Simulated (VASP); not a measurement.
Here is a VASP 6.6.1 calculation.

Contents of INCAR:

```
SYSTEM = TaAlZn
PREC = Accurate
ENCUT = 400
EDIFF = 1E-6
ISMEAR = -1
SIGMA = 0.2344
LREAL = .FALSE.
LASPH = .TRUE.
NELM = 120
ALGO = Normal
ISIF = 2
LWAVE = .FALSE.
LCHARG = .FALSE.
GGA = PE
ISYM = 0
NBANDS = 93
GGA_COMPAT = .FALSE.
```

The input KPOINTS:

```
Automatic mesh
0
Gamma
  1 1 1
  0.25 0.25 0.25
```

POSCAR

```
TaAlZn
1.0
    6.7401500000      0.0308890000     -0.0545220000
    0.0308890000      6.8534980000      0.2198220000
   -0.0545220000      0.2198220000      6.6701520000
Ta Al Zn
6 6 6
Direct
    0.3759904975      0.2458694818      0.5663037713
    0.6376665406      0.9895586244      0.6670263435
   -0.0504461349      0.1655312286      0.8350496616
    0.6835332727      1.0016466431      0.1484841174
    0.8822643353      0.7520800929      0.9051201631
    0.6508033789      0.5139702226      0.3539565724
    0.8396990976      0.2030371575      0.4514597329
    0.3821140424      0.8228973528      0.4047070711
    0.9355962757      0.4029243651      0.0884444523
    0.5291910676      0.7083767056      1.0245629742
    0.6257129675      0.4706937815      0.7297516269
    0.3214773914      0.0426699705      0.8891800055
    0.9478095786      0.8548738463      0.4672412855
    0.1238459294      0.7266275464      0.1610898233
    0.3701264712      0.3455767166      0.1251504719
    0.2137139045      0.4875748880      0.8438148670
    0.1653507926      0.0905109749      0.2093088662
    0.0168970787      0.5128497270      0.5083316857
```

Potentials or basis: VASP PAW PBE potentials, release 64 (Ta_pv, Al, Zn).

Command:

```sh
$ cat potpaw_PBE.64/Ta_pv/POTCAR potpaw_PBE.64/Al/POTCAR potpaw_PBE.64/Zn/POTCAR > POTCAR
$ mpirun -np 1 vasp_std > vasp.out
```

Predict the largest force.

4.014 eV/Å.

What does it give for the pressure?

9.1 GPa.

Stress tensor (GPa, compression positive):
```
 8.70 -1.91  3.71
-1.91  7.53 -3.40
 3.71 -3.40 11.19
```

Caveat: the k points lie up to 0.94 Å⁻¹ apart, too coarse for converged energies, forces and pressures; the atoms stand as in a frame of molecular dynamics.

Run time: the PBE single point behind this (18 atoms in its input) took 1.9 min of wall time on one MPI rank of Intel Xeon 8259CL. The host was shared, so the time is rough.
